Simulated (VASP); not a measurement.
Write the native input for VASP 6.6.1 that does the following.

```yaml
Task: single point
Functional: BLYP
Potentials_or_basis: VASP PAW PBE potentials, release 64 (Rb_sv)
Cutoff: 520 eV
k_mesh: 6 × 6 × 9
Occupations: fermi-dirac, width 0.1 eV
Spin: no spin polarisation
Dipole_correction: no
Further_INCAR_settings: ALGO = Normal; EDIFF = 1e-06; NBANDS = 20
```

The structure of Rb lies in POSCAR:

```
Rb
1.0
    8.2199132229      0.0000000000      0.0000000000
   -4.1099566115      7.1186536679      0.0000000000
    0.0000000000      0.0000000000      4.9393614309
Rb
3
Direct
    1.0000000000      0.0000000000      1.0000000000
    0.3333333333      0.6666666667      0.5000000000
    0.6666666667      0.3333333333      0.5000000000
```

This isn't the form of Rb at room conditions, which is bcc.

These files were run (other wordings do the same):

INCAR

```
SYSTEM = Rb
AGGAC = 1.0
AGGAX = 1.0
ALDAC = 0.0
ALDAX = 1.0
ALGO = Normal
EDIFF = 1E-6
ENCUT = 520
GGA = B5
ISIF = 2
ISMEAR = -1
LASPH = .True.
LCHARG = .True.
LELF = .True.
LREAL = .False.
LVHAR = .True.
LWAVE = .False.
NBANDS = 20
NELM = 100
PREC = Accurate
SIGMA = 0.1
```

KPOINTS

```
k-points
0
Gamma
  6 6 9
  0 0 0
```

Potentials or basis: VASP PAW PBE potentials, release 64 (Rb_sv).

Command:

```console
$ cat potpaw_PBE.64/Rb_sv/POTCAR > POTCAR
$ mpirun -np 1 vasp_std > vasp.out
```

It gave:

| Property | Result |
| --- | --- |
| Pressure | 0.0 GPa |
| Band gap on the k mesh | zero (an odd number of electrons rules out a gap without spin polarisation) |

Caveat: the PAW data sets were made with another functional, which shifts forces and pressure a little.

It took 2.4 min on 1 thread of Intel(R) Xeon(R) Platinum 8488C (Sapphire Rapids), on a shared host, peak memory 0.48 GiB.
